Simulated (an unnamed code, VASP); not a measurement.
**GaSb: VASP beside the unnamed code**

Contents of INCAR:

```
SYSTEM = GaSb
PREC = Accurate
ENCUT = 520
EDIFF = 1E-6
ISMEAR = 0
SIGMA = 0.1
LREAL = .False.
LASPH = .True.
NELM = 80
ALGO = Normal
ISIF = 2
LWAVE = .False.
LCHARG = .False.
GGA = CA
NBANDS = 16
```

File KPOINTS:

```
regular mesh
0
Gamma
  10 10 10
  0 0 0
```

File POSCAR:

```
GaSb
1.0
    0.0000000000      3.0250827920      3.0250827920
    3.0250827920      0.0000000000      3.0250827920
    3.0250827920      3.0250827920      0.0000000000
Ga Sb
1 1
Direct
    1.0000000000      0.0000000000      0.0000000000
    0.2500000000      0.2500000000      0.2500000000
```

Input for the unnamed code:

```yaml
crystal:
  lattice:
    - [0.0, 3.025082792, 3.025082792]
    - [3.025082792, 0.0, 3.025082792]
    - [3.025082792, 3.025082792, 0.0]
  atoms:
    - { symbol: Ga, position: [1.0, 0.0, 0.0] }
    - { symbol: Sb, position: [0.25, 0.25, 0.25] }
basis:
  ecutwfc: 420
kpoints:
  mp_grid: { grid: [10, 10, 10] }
scf:
  occupations: { method: gaussian, width: 0.1 }
  n_extra_bands: 4
hamiltonian:
  xc: lda
  pseudopotentials: { kind: paw, paw: { folder: soft_1 } }
output:
  eigenvalues: true
  forces: true
  stress: true
```

Alike in both runs: task single point; functional LDA; k mesh 10 × 10 × 10; occupations gaussian, width 0.1 eV; no spin polarisation.

|  | VASP | unnamed code |
| --- | --- | --- |
| version | VASP 6.6.1 | unnamed code |
| potentials or method | VASP PAW LDA potentials, release 64 (Ga_d, Sb), cutoff 520 eV | plane-wave PAW, scalar-relativistic |
| valence electrons in the cell | 18 | 28 |

```tsv
	VASP	unnamed code	unnamed code less VASP
pressure (GPa)	0.1	0.0	-0.19
```

LDA's correlation is that of Perdew and Zunger in VASP and of Perdew and Wang (1992) in the unnamed code. VASP's potentials hold 18 valence electrons a cell and the unnamed code's 28, so a difference there can come from the potentials and not from the codes.

Spin-orbit coupling is off throughout.

Time and hardware:

|  | VASP | unnamed code |
| --- | --- | --- |
| wall time | not given | 2.4 s |
| run on | 1 core | 4 threads |
| processor | Intel Xeon 8259CL | Intel Xeon at 2.3 GHz |
| launch command | `mpirun -np 1 vasp_std > vasp.out` | `dft run input.yaml --threads 4 --pin off --max-ram 7168MiB --backend cpu --events-out ev --progress --plain --runs-dir out` |

Each run was timed once on a shared host, so it is rough. A time includes anything else that the run computed. The unnamed code was a development build. These times show the scale of the cost.
